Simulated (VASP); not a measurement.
Wanted: the native input for a VASP 6.6.1 run.

```yaml
Task: single point
Functional: PBEsol
Potentials_or_basis: VASP PAW PBE potentials, release 64 (Mg, H)
Cutoff: 520 eV
k_mesh: 1 × 1 × 1
Occupations: fermi-dirac, width 0.1 eV
Spin: no spin polarisation
Dipole_correction: no
Further_INCAR_settings: ALGO = Normal; EDIFF = 1e-06; NBANDS = 24
```

The structure of Mg12H (a cell with a defect) lies in POSCAR:

```
Mg12H
1.0
    6.4687800000      0.0000000000      0.0000000000
   -4.8515850000      8.4031920000      0.0000000000
    0.0000000000      0.0000000000      5.2526600000
Mg H
12 1
Direct
    0.1766791100      0.2306828167      0.2496466552
    0.3291337890      0.1154705260      0.7496251423
    0.1711942052      0.5568404244      0.2494518968
    0.3245656617      0.4326624930      0.7493390016
    0.1659722291      0.8796500187      0.2493013064
    0.3265208383      0.7822370356      0.7494736000
    0.6828294236      0.2286220522      0.2495284294
    0.8528229168      0.1252064692      0.7495998218
    0.6781744600      0.5474013922      0.2494406643
    0.8087216947      0.4283706715      0.7493919271
    0.6624293481      0.8943177783      0.2493751737
    0.8298697501      0.7800052647      0.7493626087
    0.8197269485      0.7709796468      0.2494381894
```

The input as run:

INCAR

```
SYSTEM = Mg12H
PREC = Accurate
ENCUT = 520
EDIFF = 1E-6
ISMEAR = -1
SIGMA = 0.1
LREAL = .False.
LASPH = .True.
NELM = 120
ALGO = Normal
ISIF = 2
LWAVE = .False.
LCHARG = .False.
GGA = PS
NBANDS = 24
GGA_COMPAT = .False.
```

KPOINTS

```
regular mesh
0
Gamma
  1 1 1
  0 0 0
```

Potentials or basis: VASP PAW PBE potentials, release 64 (Mg, H).

Command:

```bash
$ cat potpaw_PBE.64/Mg/POTCAR potpaw_PBE.64/H/POTCAR > POTCAR
$ mpirun -np 1 vasp_gam > vasp.out
```

Results of the run:

```yaml
Pressure: 0.4 GPa
Largest_force: 0.022 eV/Å
Band_gap_on_the_k_mesh: zero (an odd number of electrons rules out a gap without spin polarisation)
```

Caveat: the k points lie up to 1.20 Å⁻¹ apart, too coarse for converged energies and pressures of a metal; the PAW data sets were made with another functional, which shifts forces and pressure a little.

Run time: 35 s on 1 thread of Intel(R) Xeon(R) Processor (Emerald Rapids), on a shared host, peak memory 0.32 GiB.
